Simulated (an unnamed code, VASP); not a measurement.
**Two plane-wave programs on ZnS**

The input INCAR:

```
PREC = Accurate ; ENCUT = 520
EDIFF = 1E-6 ; ISMEAR = 0
SIGMA = 0.05 ; LREAL = F
LASPH = T ; NELM = 80
ALGO = Normal ; ISIF = 2
LWAVE = F ; LCHARG = F
GGA = PE ; NBANDS = 26
```

The input KPOINTS:

```
regular mesh
0
Gamma
  12 12 6
```

POSCAR

```
ZnS
1.0
    3.8109987816      0.0000000000      0.0000000000
   -1.9054993908      3.3004217586      0.0000000000
    0.0000000000      0.0000000000      6.2340000000
Zn S
2 2
Direct
    0.3113832790      0.6505981117      0.0000000000
    0.6886167210      0.3494018883      0.5000000000
    0.3519855060      0.6803210047      0.3850000000
    0.6480144940      0.3196789953      0.8850000000
```

Input for the unnamed code:

```yaml
crystal:
  lattice:
    - [3.8109987816, 0.0, 0.0]
    - [-1.9054993908, 3.3004217586, 0.0]
    - [0.0, 0.0, 6.234]
  atoms:
    - { symbol: Zn, position: [0.311383279, 0.6505981117, 0.0] }
    - { symbol: Zn, position: [0.688616721, 0.3494018883, 0.5] }
    - { symbol: S, position: [0.351985506, 0.6803210047, 0.385] }
    - { symbol: S, position: [0.648014494, 0.3196789953, 0.885] }
basis:
  ecutwfc: 420
kpoints:
  mp_grid: { grid: [12, 12, 6] }
hamiltonian:
  xc: pbe
scf:
  occupations: { method: gaussian, width: 0.05 }
output:
  forces: true
  stress: true
  eigenvalues: true
```

Change from the starting cell: mode 4 (73.5 1/cm) frozen in, largest displacement +0.075 Å.

Alike in both runs: task single point; functional PBE; k mesh 12 × 12 × 6; occupations gaussian, width 0.05 eV; no spin polarisation.

|  | VASP | unnamed code |
| --- | --- | --- |
| version | VASP 6.6.1 | unnamed code |
| potentials or method | VASP PAW PBE potentials, release 64 (Zn, S) | scalar-relativistic, plane waves, PAW |
| plane-wave cutoff (eV) | 520 | 420 |
| valence electrons in the cell | 36 | 36 |

The unnamed code gave:

```
gap on the k mesh at the Fermi level (eV)                     : 2.22
least direct gap on the mesh (eV)                             : 2.22
pressure (GPa)                                                : 2.3
traceless stress, the component that is largest in VASP (GPa) : -1.39
rms of the force components (eV/Å)                            : 0.194
```

Q: Estimate VASP's values.

A: gap on the k mesh at the Fermi level (eV): 2.23; least direct gap on the mesh (eV): 2.23; pressure (GPa): 2.5; traceless stress, the component that is largest in VASP (GPa): -1.41; rms of the force components (eV/Å): 0.196.

Atom by atom the forces differ by 0.002 eV/Å (rms over components). The functional is the same, so the differences come from potentials, cutoffs and numerics.

Run times:

|  | unnamed code | VASP |
| --- | --- | --- |
| wall time | 9.8 s | not given |
| run on | 2 threads | 1 core |
| processor | Intel Xeon 6975P-C (Granite Rapids) | AMD EPYC 9R45 (Zen 5) |
| launch command | `dft run input.yaml --threads 2 --pin off --max-ram 5120MiB --backend cpu --events-out ev --progress --plain --runs-dir out` | `mpirun -np 1 vasp_std > vasp.out` |

Each run was timed once on a host shared with other jobs, which can slow it. A time includes anything else that the run computed. The unnamed code was a development build. These times show the scale of the cost.
